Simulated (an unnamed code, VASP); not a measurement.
# PbO in VASP and in the unnamed code

Contents of POSCAR:

```
PbO
1.0
    3.1793716484      0.0000000000      0.0000000000
    0.0000000000      3.1793716484      0.0000000000
    0.0000000000      0.0000000000      3.1793716484
Pb O
1 1
Direct
    0.0000000000      0.0000000000      0.0000000000
    0.5000000000      0.5000000000      0.5000000000
```

File INCAR.step1:

```
SYSTEM = PbO
ALGO = Normal
EDIFF = 1E-5
ENCUT = 520
GGA = PE
ISIF = 2
ISMEAR = 0
LASPH = .True.
LCHARG = .False.
LREAL = .False.
LWAVE = .True.
NBANDS = 17
NELM = 100
PREC = Accurate
SIGMA = 0.01
```

The input INCAR.step2:

```
SYSTEM = PbO
AEXX = 0.1
ALGO = Normal
EDIFF = 1E-7
ENCUT = 520
GGA = PE
HFSCREEN = 0.5
ISIF = 2
ISMEAR = 0
ISTART = 1
LASPH = .True.
LCHARG = .False.
LHFCALC = .True.
LREAL = .False.
LWAVE = .False.
NBANDS = 17
NELM = 100
PREC = Accurate
PRECFOCK = Normal
SIGMA = 0.01
```

KPOINTS

```
k-points
0
Gamma
  4 4 4
  0 0 0
```

Input for the unnamed code:

```yaml
crystal:
  lattice:
    - [3.1793716484, 0.0, 0.0]
    - [0.0, 3.1793716484, 0.0]
    - [0.0, 0.0, 3.1793716484]
  atoms:
    - { symbol: Pb, position: [0.0, 0.0, 0.0] }
    - { symbol: O, position: [0.5, 0.5, 0.5] }
kpoints:
  mp_grid: { grid: [4, 4, 4] }
hamiltonian:
  xc: { exchange: pbe, correlation: pbe, exx: { coeff: 0.1, omega: 0.5 } }
scf:
  occupations: { method: fixed }
  n_extra_bands: 4
output:
  forces: true
  stress: true
  eigenvalues: true
```

Alike in both runs: task single point; functional PBE-based screened hybrid with a share of 0.1 of exact exchange and HFSCREEN = 0.5; k mesh 4 × 4 × 4; no spin polarisation.

```csv
,VASP,unnamed code
version,VASP 6.6.1,unnamed code
potentials or method,"VASP PAW PBE potentials, release 64 (Pb_d, O)",plane waves
plane-wave cutoff (eV),520,420
occupations,"gaussian, width 0.01 eV",fixed
valence electrons in the cell,20,20
```

|  | VASP | unnamed code | unnamed code less VASP |
| --- | --- | --- | --- |
| gap on the k mesh at the Fermi level (eV) | 0.65 | 0.65 | +0.001 |
| pressure (GPa) | 1.7 | 1.7 | +0.01 |

VASP's potentials were made for PBE, not for PBE-based screened hybrid. The unnamed code's warnings: stress exchange threshold loose, stress scf threshold loose.

The k mesh is coarse, so the values compare programs but aren't converged. Spin-orbit coupling is off throughout.

Time and hardware:

- unnamed code: 4.2 s of wall time on 4 threads of an Arm Neoverse V1, started by `dft run input.yaml --threads 4 --pin off --max-ram 3686MiB --backend cpu --events-out ev --progress --plain --runs-dir out`.

Each time is that of a single run on a shared host, so it is rough. A run may also have computed things that aren't shown. The unnamed code was a development build. These times show the scale of the cost.
